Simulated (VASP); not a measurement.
Here is a VASP 6.6.1 calculation.

INCAR

```
SYSTEM = HfS2
PREC = Accurate
ENCUT = 500
EDIFF = 1E-6
ISMEAR = 0
SIGMA = 0.05
LREAL = .FALSE.
LASPH = .TRUE.
NELM = 120
ALGO = Normal
ISIF = 2
LWAVE = .FALSE.
LCHARG = .FALSE.
GGA = PE
NBANDS = 18
GGA_COMPAT = .FALSE.
```

The input KPOINTS:

```
regular mesh
0
G
  9 9 4
  0 0 0
```

File POSCAR:

```
HfS2
1.0
    3.7496835095      0.0000000000      0.0000000000
   -1.8748417548      3.2473211754      0.0000000000
    0.0000000000      0.0000000000      6.8420286659
Hf S
1 2
Direct
    0.0000000000      0.0000000000      0.0000000000
    0.6666666667      0.3333333333      0.7886160202
    0.3333333333      0.6666666667      0.2113839798
```

Potentials or basis: VASP PAW PBE potentials, release 64 (Hf_pv, S).

The run is started by

```sh
$ cat potpaw_PBE.64/Hf_pv/POTCAR potpaw_PBE.64/S/POTCAR > POTCAR
$ mpirun -np 1 vasp_std > vasp.out
```

(1) Estimate the largest force.

(2) Predict the band gap on the k mesh.

(3) What does it give for the pressure?

## Answers

(1) 0.532 eV/Å.

(2) 1.46 eV (least direct gap 2.07 eV).

(3) -4.6 GPa.

Caveat: the cell differs from its parent crystal (atoms displaced along a vibrational mode, the cell strained); the cell stands under tension; spin-orbit coupling is left out, which moves the levels of the heavy elements; an odd mesh through Γ misses points on the zone boundary, where band edges can lie; this functional lacks dispersion, which binds the layers, so the pressure and a relaxed spacing across them are unreliable.

The PBE single point behind this (3 atoms in its input) took 22 s (wall time) on one MPI rank of Intel Xeon 6975P-C (Granite Rapids). The host was shared, so the time is rough.
